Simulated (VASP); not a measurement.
Write the native input for VASP 6.6.1 that does the following.

```yaml
Task: single point
Functional: PBE
Dispersion: D3(BJ)
Potentials_or_basis: VASP PAW PBE potentials, release 64 (O, Sn_d, C)
Cutoff: 520 eV
k_mesh: 7 × 5 × 1
Occupations: gaussian, width 0.1 eV
Spin: no spin polarisation
Dipole_correction: yes
Further_INCAR_settings: ALGO = Normal; EDIFF = 1e-06; NBANDS = 56
```

The structure of Sn4CO5 lies in POSCAR:

```
Sn4CO5
1.0
    3.8363720854      0.0000000000      0.0000000000
    0.0000000000      6.1139355937      0.0000000000
    0.0000000000      0.0000000000     23.2716647157
O Sn C
5 4 1
Direct
    0.0000000000      0.3937311051      0.1718828476
    0.5000000000      0.5905966576      0.2360622870
    0.0000000000      0.7891442786      0.2999263603
    0.5000000000      0.9914786678      0.3618849282
    1.0000000000      1.7414786678      0.4950941351
    0.5000000000      0.2462583311      0.2031056929
    0.0000000000      0.7380694316      0.2048394417
    0.5000000000      0.6484830883      0.3341121374
    0.0000000000      0.1189669940      0.3308043554
    1.0000000000      1.7414786678      0.5445104538
```

The input as run:

INCAR

```
ALGO = Normal ; DIPOL = 0.5 0.5 0.318
EDIFF = 1E-6 ; ENCUT = 520
GGA = PE ; IDIPOL = 3
ISIF = 2 ; ISMEAR = 0
IVDW = 12 ; LASPH = True
LCHARG = False ; LDIPOL = True
LREAL = False ; LWAVE = False
NBANDS = 56 ; NELM = 80
PREC = Accurate ; SIGMA = 0.1
```

KPOINTS

```
k-points
0
Gamma
  7 5 1
```

Potentials or basis: VASP PAW PBE potentials, release 64 (O, Sn_d, C).

Command:

```bash
$ cat potpaw_PBE.64/O/POTCAR potpaw_PBE.64/Sn_d/POTCAR potpaw_PBE.64/C/POTCAR > POTCAR
$ mpirun -np 1 vasp_std > vasp.out
```

It gave:

```
Largest force              : 1.267 eV/Å
Band gap on the k mesh     : 0.90 eV (least direct gap 0.94 eV)
Dispersion energy per atom : -0.129 eV
```

Caveat: spin-orbit coupling is left out, which moves the levels of the heavy elements.

Run time: 15 min on 1 thread of Oxide Virtual Turin-like Processor, with other jobs on the host, peak memory 0.66 GiB.
